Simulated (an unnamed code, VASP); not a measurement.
## One calculation of SnO, two programs

File INCAR:

```
  PREC = Accurate
  ENCUT = 520
  EDIFF = 1E-6
  ISMEAR = 0
  SIGMA = 0.05
  LREAL = False
  LASPH = True
  NELM = 120
  ALGO = Normal
  ISIF = 2
  LWAVE = False
  LCHARG = False
  LDIPOL = True
  IDIPOL = 3
  DIPOL = 0.5 0.5 0.401
  GGA = PE
  IVDW = 12
  NBANDS = 50
  GGA_COMPAT = False
  NELMDL = -8
```

Contents of KPOINTS:

```
Automatic mesh
0
Gamma
  7 8 1
```

POSCAR

```
SnO
1.0
    3.9358612983      0.0000000000      0.0000000000
    0.0000000000      3.3769312953      0.0000000000
    0.0000000000      0.0000000000     22.8281655400
Sn O
4 4
Direct
    0.1287870307      0.2500000000      0.3138264771
    0.6287870307      0.7500000000      0.1971249066
   -0.0378796360      0.2500000000      0.6057501868
    0.4621203640      0.7500000000      0.4890486163
    0.4312129693      0.7500000000      0.2846494643
   -0.0687870307      0.2500000000      0.2263019194
    0.2645463026      0.7500000000      0.5765731740
   -0.2354536974      0.2500000000      0.5182256291
```

Input for the unnamed code:

```yaml
crystal:
  lattice:
    - [3.9358612983, 0.0, 0.0]
    - [0.0, 3.3769312953, 0.0]
    - [0.0, 0.0, 22.82816554]
  atoms:
    - { symbol: Sn, position: [0.1287870307, 0.25, 0.3138264771] }
    - { symbol: Sn, position: [0.6287870307, 0.75, 0.1971249066] }
    - { symbol: O, position: [0.4312129693, 0.75, 0.2846494643] }
    - { symbol: O, position: [-0.0687870307, 0.25, 0.2263019194] }
    - { symbol: Sn, position: [-0.037879636, 0.25, 0.6057501868] }
    - { symbol: Sn, position: [0.462120364, 0.75, 0.4890486163] }
    - { symbol: O, position: [0.2645463026, 0.75, 0.576573174] }
    - { symbol: O, position: [-0.2354536974, 0.25, 0.5182256291] }
basis:
  ecutwfc: 420
kpoints:
  mp_grid: { grid: [7, 8, 1] }
hamiltonian:
  xc: pbe
  pseudopotentials: { kind: paw, paw: { folder: soft_1 } }
  dispersion: d3bj
scf:
  occupations: { method: gaussian, width: 0.05 }
output:
  forces: true
  eigenvalues: true
efield:
  axis: 3
  dipole_correction: true
  ramp_width: 0.04
```

Alike in both runs: task single point; functional PBE; dispersion D3(BJ); k mesh 7 × 8 × 1; occupations gaussian, width 0.05 eV; no spin polarisation.

|  | VASP | unnamed code |
| --- | --- | --- |
| version | VASP 6.6.1 | unnamed code |
| potentials or method | VASP PAW PBE potentials, release 64 (Sn_d, O) | scalar-relativistic, plane waves, PAW |
| plane-wave cutoff (eV) | 520 | 420 |
| valence electrons in the cell | 80 | 80 |

The unnamed code gave:

| Quantity | Value |
| --- | --- |
| gap on the k mesh at the Fermi level (eV) | 2.38 |
| least direct gap on the mesh (eV) | 2.71 |
| rms of the force components (eV/Å) | 0.030 |

Problem. What did VASP give for the same quantities?

Solution. gap on the k mesh at the Fermi level (eV): 2.36; least direct gap on the mesh (eV): 2.69; rms of the force components (eV/Å): 0.058.

Time and hardware:

- unnamed code: 41 s of wall time on 1 thread of an Arm Neoverse V1, started by `dft run input.yaml --threads 1 --pin off --max-ram 3072MiB --backend cpu --events-out ev --progress --plain --runs-dir out`.

Each run was timed once on a shared host, so it is rough. A time includes anything else that the run computed. The unnamed code was a development build. These times show the scale of the cost.
